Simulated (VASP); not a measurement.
# Pt (Fm-3m) in VASP: single point with LDA

Aim: the single point of Pt with LDA.

Everything below comes from runs of VASP 6.6.1. Logs are shortened: lines on timing, memory, paths and dates and some standing lists are left out, and cuts for length are marked.

## (1) The cell of the first run

It takes space group Fm-3m (No. 225, cubic). The conventional cell has a = 3.894 Å, b = 3.894 Å, c = 3.894 Å, α = 90.00°, β = 90.00°, γ = 90.00°. Pt (site symmetry m-3m) has 12 Pt at 2.75 Å within 3.6 Å.

## (2) Single point, LDA

INCAR reads:

```
PREC = Accurate ; ENCUT = 500
EDIFF = 1E-6 ; ISMEAR = -1
SIGMA = 0.05 ; LREAL = False
LASPH = True ; NELM = 120
ALGO = Normal ; ISIF = 2
LWAVE = False ; LCHARG = False
GGA = CA ; NBANDS = 11
GGA_COMPAT = False
```

KPOINTS reads:

```
regular mesh
0
Gamma
  19 19 19
```

POSCAR reads:

```
Pt
1.0
    0.0000000000      1.9469469005      1.9469469005
    1.9469469005      0.0000000000      1.9469469005
    1.9469469005      1.9469469005      0.0000000000
Pt
1
Direct
    0.0000000000      0.0000000000      0.0000000000
```

Potentials or basis: VASP PAW LDA potentials, release 64 (Pt).

On the command line:

```
$ cat potpaw_LDA.64/Pt/POTCAR > POTCAR
$ mpirun -np 1 vasp_std > vasp.out
```

OUTCAR:

```text
PREC = Accurate
   ENCUT = 500
   EDIFF = 1E-6
   ISMEAR = -1
   LREAL = False
   LASPH = True
   NELM = 120
   ISIF = 2
   GGA = CA

 ion  position               nearest neighbor table
   1  0.000  0.000  0.000-

  LATTYP: Found a face centered cubic cell.
 ALAT       =     3.8938938010

  Lattice vectors:

 A1 = (   0.0000000000,   1.9469469005,   1.9469469005)
 A2 = (   1.9469469005,   0.0000000000,   1.9469469005)
 A3 = (   1.9469469005,   1.9469469005,   0.0000000000)

Analysis of symmetry for initial positions (statically):
=====================================================================
 Subroutine PRICEL returns:
 Original cell was already a primitive cell.

 Routine SETGRP: Setting up the symmetry group for a
 face centered cubic supercell.

 Subroutine GETGRP returns: Found 48 space group operations
 (whereof 48 operations were pure point group operations)
 out of a pool of 48 trial point group operations.

The static configuration has the point symmetry O_h .

Analysis of symmetry for dynamics (positions and initial velocities):
=====================================================================
 Subroutine PRICEL returns:
 Original cell was already a primitive cell.

 Routine SETGRP: Setting up the symmetry group for a
 face centered cubic supercell.

 Subroutine GETGRP returns: Found 48 space group operations
 (whereof 48 operations were pure point group operations)
 out of a pool of 48 trial point group operations.

The dynamic configuration has the point symmetry O_h .

 Subroutine INISYM returns: Found 48 space group operations
 (whereof 48 operations are pure point group operations),
 and found     1 'primitive' translations

----------------------------------------------------------------------------------------

                                     Primitive cell

  volume of cell :      14.7602

  direct lattice vectors                    reciprocal lattice vectors
     0.000000000  1.946946900  1.946946900    -0.256812345  0.256812345  0.256812345
     1.946946900  0.000000000  1.946946900     0.256812345 -0.256812345  0.256812345
     1.946946900  1.946946900  0.000000000     0.256812345  0.256812345 -0.256812345

  length of vectors
     2.753398712  2.753398712  2.753398712     0.444812030  0.444812030  0.444812030

[... 79 lines left out ...]
   LREAL  =      F    real-space projection
   EDIFFG = 0.1E-04   stopping-criterion for IOM
   NSW    =      0    number of steps for IOM
   IBRION =     -1    ionic relax: 0-MD 1-quasi-New 2-CG
   NFREE  =      0    steps in history (QN), initial steepest desc. (CG)
   ISIF   =      2    stress and relaxation
   ISYM   =      2    0-nonsym 1-usesym 2-fastsym
   POTIM  = 0.5000    time-step for ionic-motion
   TEBEG  =    0.0;   TEEND  =   0.0 temperature during run
   PSTRESS=    0.0 pullay stress
   NELECT =      10.0000    total number of electrons
   NUPDOWN=      -1.0000    fix difference up-down
   EMIN   =  10.00;   EMAX   =-10.00  energy-range for DOS
   EFERMI =   0.00;   METHOD = LEGACY
   ISMEAR =    -1;   SIGMA  =   0.05  broadening in eV -4-tet -1-fermi 0-gaus
   EFERMI_NEDOS =   21; number of points for ismear=-14 and -15
   IALGO  =     38    algorithm
   IMIX   =      4    mixing-type and parameters
     AMIX     =   0.40;   BMIX     =  1.00
     AMIX_MAG =   1.60;   BMIX_MAG =  1.00
  volume/ion in A,a.u.               =      14.76        99.61
  Fermi-wavevector in a.u.,A,eV,Ry     =   1.437841  2.717125 28.128486  2.067385
  Thomas-Fermi vector in A             =   2.556874
   LORBIT       =      0    0 simple, 1 ext, 2 COOP (PROOUT), +10 PAW based schemes
   GGA     = CA    functional components
   LHFCALC =     F    Hartree Fock is set to
   AEXX    =    0.0000 exact exchange contribution
   IVDW    =     0    specifies the selected vdW correction
   LEPSILON=     F    determine dielectric tensor
   LRPA    =     F    only Hartree local field effects (RPA)
 non-spin polarized calculation
  energy-cutoff  :      500.00
  volume of cell :       14.76
 maximum number of plane-waves:       383
   NGX =  9   NGY =  9   NGZ =  9

 number of electron      10.0000000 magnetization

 Free energy of the ion-electron system (eV)
  ---------------------------------------------------
  ext. energy  EPLUGINS =         0.00000000
  ---------------------------------------------------
  free energy    TOTEN  =        -7.51376034 eV

  energy without entropy =       -7.49804650  energy(sigma->0) =       -7.50590342

 E-fermi :  11.5523     XC(G=0): -13.8126

 val. band max:       11.5480278043   @ k =   0.4737   0.3684   0.0526
 cond. band min:      11.5562045644   @ k =   0.4211   0.1579   0.0000
 fundamental gap:      0.0081767601
 Fermi energy:        11.5522630367

 k-point     1 :       0.0000    0.0000    0.0000
  band No.  band energies     occupation
      1       1.0740      2.00000
      2       7.6081      2.00000
      3       7.6081      2.00000
      4       7.6081      2.00000
      5       9.8809      2.00000
      6       9.8809      2.00000
      7      26.1198      0.00000
      8      31.1657      0.00000
      9      31.1657      0.00000
     10      31.1657      0.00000
     11      36.6983      0.00000
[... 309 lines left out ...]
 k-point    24 :      -0.2632    0.0526    0.0000
  band No.  band energies     occupation
      1       3.5671      2.00000
      2       7.3176      2.00000
      3       7.9475      2.00000
      4       8.0161      2.00000
      5       9.9550      2.00000
      6      10.6683      2.00000
      7      23.9983      0.00000
      8      27.8100      0.00000
      9      32.6637      0.00000
     10      34.5684      0.00000
     11      35.7104      0.00000

 [... further k-points ...]

------------------------ aborting loop because EDIFF is reached ----------------------------------------

  FORCE on cell =-STRESS in cart. coord.  units (eV):
  Direction    XX          YY          ZZ          XY          YZ          ZX
  --------------------------------------------------------------------------------------
  -------------------------------------------------------------------------------------
  Total        0.0710298      0.0710298      0.0710298      0.0000000      0.0000000     -0.0000000
  in kB        7.7100829      7.7100829      7.7100829      0.0000000      0.0000000     -0.0000000
  external PRESSURE =       7.7100829 kB  Pullay stress =       0.0000000 kB

 VOLUME and BASIS-vectors are now :
 -----------------------------------------------------------------------------
  energy-cutoff  :      500.00
  volume of cell :       14.76
      direct lattice vectors                 reciprocal lattice vectors
     0.000000000  1.946946900  1.946946900    -0.256812345  0.256812345  0.256812345
     1.946946900  0.000000000  1.946946900     0.256812345 -0.256812345  0.256812345
     1.946946900  1.946946900  0.000000000     0.256812345  0.256812345 -0.256812345

 POSITION                                       TOTAL-FORCE (eV/Angst)
 -----------------------------------------------------------------------------------
      0.00000      0.00000      0.00000         0.000000      0.000000      0.000000
 -----------------------------------------------------------------------------------
    total drift:                                0.000000      0.000000     -0.000000

  FREE ENERGIE OF THE ION-ELECTRON SYSTEM (eV)
  ---------------------------------------------------
  free  energy   TOTEN  =        -7.5137603439 eV

  energy  without entropy=       -7.4980465038  energy(sigma->0) =       -7.50590342
```

OSZICAR:

```text
N       E                     dE             d eps       ncg     rms          rms(c)
DAV:   1     0.373675431744E+02    0.37368E+02   -0.52567E+03  4984   0.821E+02
DAV:   2    -0.735897831034E+01   -0.44727E+02   -0.42911E+02  5553   0.175E+02
DAV:   3    -0.794680588671E+01   -0.58783E+00   -0.58327E+00  5656   0.190E+01
DAV:   4    -0.794906487502E+01   -0.22590E-02   -0.22588E-02  5613   0.140E+00
DAV:   5    -0.794908200828E+01   -0.17133E-04   -0.17133E-04  5671   0.112E-01    0.141E+01
DAV:   6    -0.756405373229E+01    0.38503E+00   -0.87035E-01  5248   0.736E+00    0.725E+00
DAV:   7    -0.751853985535E+01    0.45514E-01   -0.15011E-01  5602   0.293E+00    0.262E+00
DAV:   8    -0.751395549538E+01    0.45844E-02   -0.64990E-03  5287   0.763E-01    0.586E-01
DAV:   9    -0.751375658232E+01    0.19891E-03   -0.15559E-04  5374   0.118E-01    0.134E-02
DAV:  10    -0.751376026159E+01   -0.36793E-05   -0.28012E-06  5829   0.115E-02    0.230E-03
DAV:  11    -0.751376034393E+01   -0.82340E-07   -0.48963E-08  2996   0.202E-03
   1 F= -.75137603E+01 E0= -.75059034E+01  d E =-.157138E-01
```

Run time: 12 s. Hardware: 1 thread of Intel Xeon 8481C, shared host; peak memory 0.15 GiB.

What came out:

| Quantity | Value |
| --- | --- |
| Free energy | -7.5138 eV |
| Pressure | 0.8 GPa |
| Band gap on the k mesh | zero (bands 5 and 6 overlap by 2.28 eV) |

Caveat: spin-orbit coupling is left out, which moves the levels of the heavy elements.
